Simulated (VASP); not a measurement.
Ta2SN4: single point with PBE

The system is Ta2SN4.

```xyz
7
Lattice="-2.9304 2.9304 2.9130 2.9304 -2.9304 2.9130 2.9304 2.9304 -2.9130" Properties=species:S:1:pos:R:3 pbc="T T T"
Ta    2.9304    0.0000    1.4565
Ta    0.0000    2.9304    1.4565
S     0.0000    0.0000    2.9130
N    -0.8629    1.8868    2.9130
N     1.8868    0.8629    2.9130
N     1.0437    2.0675    0.0000
N     3.7933    1.0437    0.0000
```

The cell was generated, and may not be a known phase.

```json
{
  "Program": "VASP 6.6.1",
  "Task": "single point",
  "Functional": "PBE",
  "Potentials or basis": "VASP PAW PBE potentials, release 64 (Ta_pv, S, N)",
  "Cutoff": "600 eV",
  "k mesh": "3 × 3 × 3",
  "Occupations": "gaussian, width 0.15 eV",
  "Spin": "no spin polarisation"
}
```

```yaml
Pressure: 0.4 GPa
Largest_force: 0.112 eV/Å
Band_gap_on_the_k_mesh: 1.60 eV (least direct gap 1.61 eV)
```

Forces on the atoms (eV/Å):
```
Ta   0.000  0.000  0.000
Ta   0.000  0.000  0.000
S    0.000  0.000  0.000
N   -0.079 -0.080  0.000
N   -0.080  0.079  0.000
N    0.080 -0.079  0.000
N    0.079  0.080  0.000
```

Stress tensor (GPa, compression positive):
```
0.17 0.00 0.00
0.00 0.17 0.00
0.00 0.00 0.91
```

Levels at points of the mesh, in eV from the valence-band top:
```csv
k point,band 20,band 21,band 22,band 23,band 24,band 25,band 26,band 27,band 28,band 29
"(0.00, 0.00, 0.00)",-2.30,-1.39,-1.39,-1.23,-0.13,2.59,2.72,3.39,3.64,3.64
```

It took 60 s on 1 thread of Intel Xeon 8481C, on a shared host, peak memory 0.25 GiB.

Caveat: the k points lie up to 0.51 Å⁻¹ apart; spin-orbit coupling is left out, which moves the levels of the heavy elements. A k mesh can miss the band edges.
